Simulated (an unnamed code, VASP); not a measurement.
**One calculation of F, two programs**

```xyz
4
Lattice="2.6009 -1.4917 -0.0067 2.6009 1.4917 -0.0067 -2.0794 0.0000 6.7795" Properties=species:S:1:pos:R:3 pbc="T T T"
F     1.7918    0.0000    2.7225
F     0.2417    0.0000    0.6573
F     1.3305    0.0000    4.0436
F     2.8806    0.0000    6.1088
```

Alike in both runs: task single point; functional HSE06; k mesh 4 × 4 × 2; no spin polarisation.

```csv
,VASP,unnamed code
version,VASP 6.6.1,unnamed code
potentials or method,"VASP PAW PBE potentials, release 64 (F)","plane waves, PAW"
plane-wave cutoff (eV),520,420
occupations,"gaussian, width 0.01 eV",fixed
valence electrons in the cell,28,28
```

The unnamed code gave:

```
gap on the k mesh at the Fermi level (eV)                     : 5.86
pressure (GPa)                                                : 0.1
traceless stress, the component that is largest in VASP (GPa) : -4.45
rms of the force components (eV/Å)                            : 0.569
```

Task: Which values does VASP return?

Result: gap on the k mesh at the Fermi level (eV): 5.81; pressure (GPa): 0.9; traceless stress, the component that is largest in VASP (GPa): -2.13; rms of the force components (eV/Å): 0.284.

Atom by atom the forces differ by 0.285 eV/Å (rms over components). The unnamed code's warnings: stress exchange threshold loose, stress scf threshold loose.

The k mesh is coarse, so the values compare programs but aren't converged.

Cost of the runs:

|  | VASP | unnamed code |
| --- | --- | --- |
| wall time | not given | 8.4 s |
| run on | 1 core | 4 threads |
| processor | Intel Xeon Platinum 8259CL (Skylake/Cascade Lake) | Arm Neoverse N1 |
| launch command | `mpirun -np 1 vasp_std > vasp.out` | `dft run input.yaml --threads 4 --pin off --max-ram 4608MiB --backend cpu --events-out ev --progress --plain --runs-dir out` |

Each time is that of a single run on a shared host, so it is rough. A run may also have computed things that aren't shown. The unnamed code was a development build.
